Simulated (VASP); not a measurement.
Write the native input for VASP 6.6.1 that does the following.

```
Task                   : relaxation of cell and atoms
Functional             : PBE
Potentials or basis    : VASP PAW PBE potentials, release 64 (Be, Te)
Cutoff                 : 600 eV
k mesh                 : 6 × 6 × 6
Occupations            : gaussian, width 0.1 eV
Spin                   : no spin polarisation
Dipole correction      : no
Further INCAR settings : ALGO = Normal; EDIFF = 1e-06; IBRION = 2; EDIFFG = -0.01; NSW = 100; ISIF = 3
```

The structure of BeTe5 lies in POSCAR:

```
BeTe5
1.0
    6.5089824960      0.0000000000      0.0000000000
   -3.2544912480      5.6369441943      0.0000000000
    0.0000000000      0.0000000000      6.5111597516
Be Te
1 5
Direct
    0.0000000000      0.0000000000      0.5000000000
    0.5000000000      0.0000000000      0.5000000000
    0.0000000000      0.5000000000      0.5000000000
    0.5000000000      0.5000000000      0.5000000000
    0.3333333333      0.6666666667      0.1417481611
    0.6666666667      0.3333333333      0.8582518389
```

The cell was generated, and may not be a known phase.

One way to write it, as run:

INCAR

```
PREC = Accurate ; ENCUT = 600
EDIFF = 1E-6 ; ISMEAR = 0
SIGMA = 0.1 ; LREAL = F
LASPH = T ; NELM = 100
ALGO = Normal ; ISIF = 3
LWAVE = F ; LCHARG = F
GGA = PE ; IBRION = 2
NSW = 100 ; EDIFFG = -0.01
```

KPOINTS

```
Automatic mesh
0
Gamma
  6 6 6
```

Potentials or basis: VASP PAW PBE potentials, release 64 (Be, Te).

Run with:

```bash
$ cat potpaw_PBE.64/Be/POTCAR potpaw_PBE.64/Te/POTCAR > POTCAR
$ mpirun -np 1 vasp_std > vasp.out
```

It gave:

```json
{
 "Relaxed volume": "39.95 Å³/atom",
 "Relaxed cell": "a = 6.363 Å, b = 6.363 Å, c = 6.836 Å, α = 90.00°, β = 90.00°, γ = 120.00°",
 "Space group after relaxing (to 0.1 Å)": "P-3m1 (No. 164)",
 "Energy gained by relaxing": "10.2 meV/atom",
 "Ionic steps": "13",
 "Pressure after relaxing": "0.0 GPa",
 "Band gap on the k mesh": "zero (bands 16 and 17 overlap by 1.22 eV)"
}
```

Caveat: spin-orbit coupling is left out, which moves the levels of the heavy elements.

It took 15 min on 1 thread of AMD EPYC 9R45 96-Core Processor (Zen 5), on a shared host, peak memory 0.51 GiB.
